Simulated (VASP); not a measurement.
Set up this calculation in VASP 6.6.1, as the native input.

- Task: single point
- Functional: PBEsol
- Potentials or basis: VASP PAW PBE potentials, release 64 (Y_sv, Al, N)
- Cutoff: 600 eV
- k mesh: 10 × 6 × 10
- Occupations: gaussian, width 0.02 eV
- Spin: no spin polarisation
- Dipole correction: no
- Further INCAR settings: ALGO = Normal; EDIFF = 1e-06; NBANDS = 30

The structure of YAl3N4 lies in POSCAR:

```
YAl3N4
1.0
   -3.2735965193      0.0000000000      0.0000000000
    0.0000000000      5.7360784966      0.0222478779
    1.6367982597     -2.8883776073     -5.1985472533
Y Al N
1 3 4
Direct
    0.0048918644      0.3307999038      0.0097837289
    0.5016555170      0.8395219663      0.0033110340
    0.7557817568      0.4182570703      0.5115635135
    0.2407149910      0.9162709318      0.4814299819
    0.7924826861      0.1212822391      0.5849653721
    0.3071993913      0.6471092897      0.6143987826
    0.5768275102      0.2092211052      0.1536550203
    0.0564462833      0.7535374938      0.1128925666
```

These files were run (other wordings do the same):

INCAR

```
SYSTEM = YAl3N4
ALGO = Normal
EDIFF = 1E-6
ENCUT = 600
GGA = PS
GGA_COMPAT = .False.
ISIF = 2
ISMEAR = 0
LASPH = .True.
LCHARG = .True.
LELF = .True.
LREAL = .False.
LVHAR = .True.
LWAVE = .False.
NBANDS = 30
NELM = 120
PREC = Accurate
SIGMA = 0.02
```

KPOINTS

```
k-points
0
Gamma
  10 6 10
  0 0 0
```

Potentials or basis: VASP PAW PBE potentials, release 64 (Y_sv, Al, N).

Launch:

```sh
$ cat potpaw_PBE.64/Y_sv/POTCAR potpaw_PBE.64/Al/POTCAR potpaw_PBE.64/N/POTCAR > POTCAR
$ mpirun -np 1 vasp_std > vasp.out
```

Results of the run:

The pressure is -0.2 GPa. The largest force is 0.016 eV/Å and the band gap on the k mesh is 2.40 eV (least direct gap 2.99 eV).

Caveat: the PAW data sets were made with another functional, which shifts forces and pressure a little.

Run time: 18 min on 1 thread of Intel Xeon 8259CL (shared host), peak memory 0.69 GiB.
